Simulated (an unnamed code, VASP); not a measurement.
**Ti3C2 in VASP and in the unnamed code**

```xyz
10
Lattice="-3.0640 0.0000 0.0000 -1.5320 -2.6535 0.0000 0.0000 0.0000 16.6185" Properties=species:S:1:pos:R:3 pbc="T T T"
Ti   -1.5320   -0.8845    8.9834
Ti   -3.0640   -1.7690    1.4241
Ti   -3.0640   -1.7690   13.6944
Ti   -1.5320   -0.8845    6.1352
Ti    0.0000    0.0000   11.3389
Ti    0.0000    0.0000    3.7796
C    -3.0640   -1.7690   10.0412
C    -1.5320   -0.8845    2.4819
C    -3.0640   -1.7690    5.0774
C    -1.5320   -0.8845   12.6366
```

Alike in both runs: task single point; functional r2SCAN; k mesh 14 × 14 × 3; occupations gaussian, width 0.15 eV; no spin polarisation.

```csv
,VASP,unnamed code
version,VASP 6.6.1,unnamed code
potentials or method,"VASP PAW PBE potentials, release 64 (Ti_sv, C)","scalar-relativistic, plane waves, PAW"
plane-wave cutoff (eV),520,500
valence electrons in the cell,88,88
```

```tsv
	VASP	unnamed code	unnamed code less VASP
gap on the k mesh at the Fermi level (eV)	none	none	-
pressure (GPa)	0.1	-0.6	-0.73
traceless stress, the component that is largest in VASP (GPa)	-4.37	-4.36	+0.003
rms of the force components (eV/Å)	0.147	0.143	-0.0036
```

VASP's potentials were made for PBE, not for r2SCAN. Atom by atom the forces differ by 0.039 eV/Å (rms over components). A gap of «none» marks a metal or a gap that the smearing closes.

Cost of the runs:

- unnamed code: 63 s of wall time on 2 threads of an Intel Xeon at 2.5 GHz (Skylake/Cascade Lake), started by `dft run input.yaml --threads 2 --pin off --max-ram 5120MiB --backend cpu --events-out ev --progress --plain --runs-dir out`.

Each run was timed once on a host shared with other jobs, which can slow it. A run may also have computed things that aren't shown. The unnamed code was a development build. These times show the scale of the cost.
